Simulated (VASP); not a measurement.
Crystal: CaZrB2.

```
Ca Zr B
1.0
     4.15539    0.00000    0.00000
     0.00000    4.15539    0.00000
     0.00000    0.00000    3.80964
Ca Zr B
1 1 2
Cartesian
  2.0777 2.0777 0.6464
  0.0000 0.0000 1.7115
  2.0777 0.0000 3.2472
  0.0000 2.0777 3.2472
```

The cell was generated, and may not be a known phase.

```yaml
Program: VASP 6.6.1
Task: relaxation of cell and atoms
Functional: PBE
Potentials_or_basis: VASP PAW PBE potentials, release 64 (Ca_sv, Zr_sv, B)
Cutoff: 500 eV
k_mesh: 4 × 4 × 4
Occupations: gaussian, width 0.1 eV
Spin: no spin polarisation
```

At the start: pressure -4.7 GPa; volume 16.45 Å³/atom.

**Question.** How do energy, volume and symmetry change on relaxing?

**Answer.** Over 15 steps the energy falls by 295.3 meV/atom and the volume is 15.36 Å³/atom (-6.6 %); space group P4mm (No. 99, to 0.1 Å) before and after.

Step by step:
```tsv
step	energy change (eV)	largest force (eV/Å)	pressure (GPa)	volume (Å³)
1	0.0000	1.5030	-4.73	65.78
2	-0.6616	1.1317	1.32	61.13
3	-0.8357	0.8842	13.58	55.99
4	-0.8658	0.9595	9.30	57.47
5	-1.1637	0.2107	-0.59	63.02
6	-1.1656	0.2487	0.03	62.58
7	-1.1655	0.2354	-0.12	62.69
8	-1.1710	0.1585	-0.23	62.67
9	-1.1747	0.0810	-0.41	62.63
10	-1.1771	0.1123	0.24	62.07
11	-1.1775	0.1311	0.67	61.71
12	-1.1787	0.1134	0.58	61.67
13	-1.1810	0.0569	0.32	61.53
14	-1.1791	0.0619	-0.10	61.25
15	-1.1814	0.0246	0.19	61.45
```

Final structure:
```
Ca Zr B
1.0
     4.41185    0.00000    0.00000
     0.00000    4.41185    0.00000
     0.00000    0.00000    3.15724
Ca Zr B
1 1 2
Direct
  0.50000 0.50000 0.25338
  0.00000 0.00000 0.46751
  0.50000 0.00000 0.80139
  0.00000 0.50000 0.80139
```

Caveat: the k points lie up to 0.50 Å⁻¹ apart in the final cell, too coarse for converged energies and pressures of a metal; a cell axis changed by over 15 % at a fixed basis, so the end point is rough.

The PBE cell relaxation behind this (4 atoms in its input) took 5.8 min of wall time on one MPI rank of Intel Xeon (Emerald Rapids). Launch command: `mpirun -np 1 vasp_std > vasp.out`. The host was shared with other jobs.
